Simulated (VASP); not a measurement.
# InB8 (P-43m) in VASP: a series of runs, part 2 of 2

VASP 6.6.1.

## (3) Single point, PBE

This run uses another cell than the first one, of 10.09 Å³/atom.

INCAR

```
SYSTEM = InB8
PREC = Accurate
ENCUT = 500
EDIFF = 1E-6
ISMEAR = 0
SIGMA = 0.1
LREAL = .False.
LASPH = .True.
NELM = 120
ALGO = Normal
ISIF = 2
LWAVE = .False.
LCHARG = .False.
GGA = PE
NBANDS = 28
GGA_COMPAT = .False.
```

KPOINTS

```
regular mesh
0
Gamma
  8 8 8
  0 0 0
```

POSCAR

```
InB8
1.0
    4.4947016178      0.0000000000      0.0000000000
    0.0000000000      4.4947016178      0.0000000000
    0.0000000000      0.0000000000      4.4947016178
In B
1 8
Direct
    0.5000000000      0.5000000000      0.5000000000
    0.2192113548      0.2192113548      0.2192113548
    0.7807886452      0.7807886452      0.2192113548
    0.7807886452      0.2192113548      0.7807886452
    0.2192113548      0.7807886452      0.7807886452
    0.0000000000      0.0000000000      0.0000000000
    0.0000000000      0.5000000000      0.5000000000
    0.5000000000      0.0000000000      0.5000000000
    0.5000000000      0.5000000000      0.0000000000
```

Potentials or basis: VASP PAW PBE potentials, release 64 (In_d, B).

Command:

```
cat potpaw_PBE.64/In_d/POTCAR potpaw_PBE.64/B/POTCAR > POTCAR
mpirun -np 1 vasp_std > vasp.out
```

OUTCAR:

```text
SYSTEM = InB8
   PREC = Accurate
   ENCUT = 500
   EDIFF = 1E-6
   ISMEAR = 0
   LREAL = .False.
   LASPH = .True.
   NELM = 120
   ISIF = 2
   GGA = PE

 ion  position               nearest neighbor table
   1  0.500  0.500  0.500-   2 2.19   3 2.19   4 2.19   5 2.19   7 2.25   8 2.25   9 2.25   9 2.25
                             8 2.25   7 2.25
   2  0.219  0.219  0.219-   6 1.71   7 2.04   8 2.04   9 2.04   1 2.19
   3  0.781  0.781  0.219-   6 1.71   7 2.04   8 2.04   9 2.04   1 2.19
   4  0.781  0.219  0.781-   6 1.71   7 2.04   8 2.04   9 2.04   1 2.19
   5  0.219  0.781  0.781-   6 1.71   7 2.04   8 2.04   9 2.04   1 2.19
   6  0.000  0.000  0.000-   2 1.71   3 1.71   4 1.71   5 1.71
   7  0.000  0.500  0.500-   2 2.04   3 2.04   4 2.04   5 2.04   1 2.25   1 2.25
   8  0.500  0.000  0.500-   2 2.04   3 2.04   4 2.04   5 2.04   1 2.25   1 2.25
   9  0.500  0.500  0.000-   2 2.04   3 2.04   4 2.04   5 2.04   1 2.25   1 2.25

  LATTYP: Found a simple cubic cell.
 ALAT       =     4.4947016178

  Lattice vectors:

 A1 = (   4.4947016178,   0.0000000000,   0.0000000000)
 A2 = (   0.0000000000,   4.4947016178,   0.0000000000)
 A3 = (   0.0000000000,   0.0000000000,   4.4947016178)

Analysis of symmetry for initial positions (statically):
=====================================================================
 Subroutine PRICEL returns:
 Original cell was already a primitive cell.

 Routine SETGRP: Setting up the symmetry group for a
 simple cubic supercell.

 Subroutine GETGRP returns: Found 24 space group operations
 (whereof 24 operations were pure point group operations)
 out of a pool of 48 trial point group operations.

The static configuration has the point symmetry T_d .

Analysis of symmetry for dynamics (positions and initial velocities):
=====================================================================
 Subroutine PRICEL returns:
 Original cell was already a primitive cell.

 Routine SETGRP: Setting up the symmetry group for a
 simple cubic supercell.

 Subroutine GETGRP returns: Found 24 space group operations
 (whereof 24 operations were pure point group operations)
 out of a pool of 48 trial point group operations.

The dynamic configuration has the point symmetry T_d .

 Subroutine INISYM returns: Found 24 space group operations
 (whereof 24 operations are pure point group operations),
 and found     1 'primitive' translations

----------------------------------------------------------------------------------------

                                     Primitive cell

  volume of cell :      90.8035

  direct lattice vectors                    reciprocal lattice vectors
     4.494701618  0.000000000  0.000000000     0.222484179  0.000000000  0.000000000
     0.000000000  4.494701618  0.000000000     0.000000000  0.222484179  0.000000000
     0.000000000  0.000000000  4.494701618     0.000000000  0.000000000  0.222484179

  length of vectors
     4.494701618  4.494701618  4.494701618     0.222484179  0.222484179  0.222484179

  position of ions in fractional coordinates (direct lattice)
     0.500000000  0.500000000  0.500000000
     0.219211355  0.219211355  0.219211355
     0.780788645  0.780788645  0.219211355
     0.780788645  0.219211355  0.780788645
     0.219211355  0.780788645  0.780788645
     0.000000000  0.000000000  0.000000000
[... 46 lines left out ...]
  0.250000  0.000000  0.000000      6.000000
  0.375000  0.000000  0.000000      6.000000
  0.500000  0.000000  0.000000      3.000000
  0.125000  0.125000  0.000000     12.000000
[... 16 lines left out ...]
  0.375000  0.375000  0.125000     24.000000
  0.500000  0.375000  0.125000     24.000000
 [... further k-points ...]
   k-points           NKPTS =     35   k-points in BZ     NKDIM =     35   number of bands    NBANDS=     28
   number of dos      NEDOS =    301   number of ions     NIONS =      9
   total plane-waves  NPLWV =  46656
   dimension x,y,z NGX =    36 NGY =   36 NGZ =   36
   dimension x,y,z NGXF=    72 NGYF=   72 NGZF=   72
   ions per type =               1   8
   NGX,Y,Z   is equivalent  to a cutoff of  13.32, 13.32, 13.32 a.u.
   NGXF,Y,Z  is equivalent  to a cutoff of  26.63, 26.63, 26.63 a.u.
 SYSTEM =  InB8
   PREC   = accura    normal or accurate (medium, high low for compatibility)
   ISTART =      0    job   : 0-new  1-cont  2-samecut
   ICHARG =      2    charge: 1-file 2-atom 10-const
   ISPIN  =      1    spin polarized calculation?
   LNONCOLLINEAR =      F non collinear calculations
   LSORBIT =      F    spin-orbit coupling
   LASPH  =      T    aspherical Exc in radial PAW
   ENCUT  =  500.0 eV  36.75 Ry    6.06 a.u.   8.19  8.19  8.19*2*pi/ulx,y,z
   NELM   =    120;   NELMIN=  2; NELMDL= -5     # of ELM steps
   EDIFF  = 0.1E-05   stopping-criterion for ELM
   LREAL  =      F    real-space projection
   EDIFFG = 0.1E-04   stopping-criterion for IOM
   NSW    =      0    number of steps for IOM
   IBRION =     -1    ionic relax: 0-MD 1-quasi-New 2-CG
   NFREE  =      0    steps in history (QN), initial steepest desc. (CG)
   ISIF   =      2    stress and relaxation
   ISYM   =      2    0-nonsym 1-usesym 2-fastsym
   POTIM  = 0.5000    time-step for ionic-motion
   TEBEG  =    0.0;   TEEND  =   0.0 temperature during run
   PSTRESS=    0.0 pullay stress
   NELECT =      37.0000    total number of electrons
   NUPDOWN=      -1.0000    fix difference up-down
   EMIN   =  10.00;   EMAX   =-10.00  energy-range for DOS
   EFERMI =   0.00;   METHOD = LEGACY
   ISMEAR =     0;   SIGMA  =   0.10  broadening in eV -4-tet -1-fermi 0-gaus
   EFERMI_NEDOS =   21; number of points for ismear=-14 and -15
   IALGO  =     38    algorithm
   IMIX   =      4    mixing-type and parameters
     AMIX     =   0.40;   BMIX     =  1.00
     AMIX_MAG =   1.60;   BMIX_MAG =  1.00
  volume/ion in A,a.u.               =      10.09        68.09
  Fermi-wavevector in a.u.,A,eV,Ry     =   1.213690  2.293542 20.041982  1.473044
  Thomas-Fermi vector in A             =   2.349134
   LORBIT       =      0    0 simple, 1 ext, 2 COOP (PROOUT), +10 PAW based schemes
   GGA     = PE    functional components
   LHFCALC =     F    Hartree Fock is set to
   AEXX    =    0.0000 exact exchange contribution
   IVDW    =     0    specifies the selected vdW correction
   LEPSILON=     F    determine dielectric tensor
   LRPA    =     F    only Hartree local field effects (RPA)
 non-spin polarized calculation
 Gauss-broadening in eV      SIGMA  =   0.10
  energy-cutoff  :      500.00
  volume of cell :       90.80
 maximum number of plane-waves:      2325
 NGX is ok and might be reduce to    36

 number of electron      37.0000011 magnetization

 Free energy of the ion-electron system (eV)
  ---------------------------------------------------
  ext. energy  EPLUGINS =         0.00000000
  ---------------------------------------------------
  free energy    TOTEN  =       -44.97836621 eV

  energy without entropy =      -44.96542955  energy(sigma->0) =      -44.97189788

 E-fermi :   5.0060     XC(G=0): -11.0312

 val. band max:        5.0024538026   @ k =   0.5000   0.3750   0.3750
 cond. band min:       5.0544539004   @ k =   0.3750   0.3750   0.0000
 fundamental gap:      0.0520000978
 Fermi energy:         5.0060406553

 k-point     1 :       0.0000    0.0000    0.0000
  band No.  band energies     occupation
      1     -10.0108      2.00000
      2     -10.0108      2.00000
      3      -9.7728      2.00000
      4      -9.7728      2.00000
      5      -9.7728      2.00000
      6      -7.7950      2.00000
[... 733 lines left out ...]
     27      12.1689      0.00000
     28      12.5108      0.00000

 [... further k-points ...]
[... 5 lines left out ...]
  --------------------------------------------------------------------------------------
  -------------------------------------------------------------------------------------
  Total       -0.0133232     -0.0133232     -0.0133232      0.0000000      0.0000000      0.0000000
  in kB       -0.2350803     -0.2350803     -0.2350803      0.0000000      0.0000000      0.0000000
  external PRESSURE =      -0.2350803 kB  Pullay stress =       0.0000000 kB

 VOLUME and BASIS-vectors are now :
 -----------------------------------------------------------------------------
  energy-cutoff  :      500.00
  volume of cell :       90.80
      direct lattice vectors                 reciprocal lattice vectors
     4.494701618  0.000000000  0.000000000     0.222484179  0.000000000  0.000000000
     0.000000000  4.494701618  0.000000000     0.000000000  0.222484179  0.000000000
     0.000000000  0.000000000  4.494701618     0.000000000  0.000000000  0.222484179

 POSITION                                       TOTAL-FORCE (eV/Angst)
 -----------------------------------------------------------------------------------
      2.24735      2.24735      2.24735         0.000000      0.000000     -0.000000
      0.98529      0.98529      0.98529         0.003031      0.003031      0.003031
      3.50941      3.50941      0.98529        -0.003031     -0.003031      0.003031
      3.50941      0.98529      3.50941        -0.003031      0.003031     -0.003031
      0.98529      3.50941      3.50941         0.003031     -0.003031     -0.003031
      0.00000      0.00000      0.00000        -0.000000     -0.000000      0.000000
      0.00000      2.24735      2.24735         0.000000      0.000000      0.000000
      2.24735      0.00000      2.24735        -0.000000     -0.000000     -0.000000
      2.24735      2.24735      0.00000         0.000000      0.000000      0.000000
 -----------------------------------------------------------------------------------
    total drift:                               -0.000000     -0.000000     -0.000000

  FREE ENERGIE OF THE ION-ELECTRON SYSTEM (eV)
  ---------------------------------------------------
  free  energy   TOTEN  =       -44.9783662083 eV

  energy  without entropy=      -44.9654295512  energy(sigma->0) =      -44.97189788
```

It took 2 min on 1 thread of Intel Xeon 8481C, shared host; peak memory 0.24 GiB.

What came out:

* Free energy: -44.9784 eV
* Pressure: 0.0 GPa
* Largest force: 0.005 eV/Å
* Band gap on the k mesh: zero (an odd number of electrons rules out a gap without spin polarisation)

Forces in eV/Å, atoms in the order of the input:
```
In   0.000  0.000  0.000
B    0.003  0.003  0.003
B   -0.003 -0.003  0.003
B   -0.003  0.003 -0.003
B    0.003 -0.003 -0.003
B    0.000  0.000  0.000
B    0.000  0.000  0.000
B    0.000  0.000  0.000
B    0.000  0.000  0.000
```

Caveat: spin-orbit coupling is left out, which moves the levels of the heavy elements; an odd number of electrons without spin polarisation forces a metal; a magnetic or distorted state may lie lower.

The gap in the log of VASP goes by the Fermi energy; the results here count the filled bands.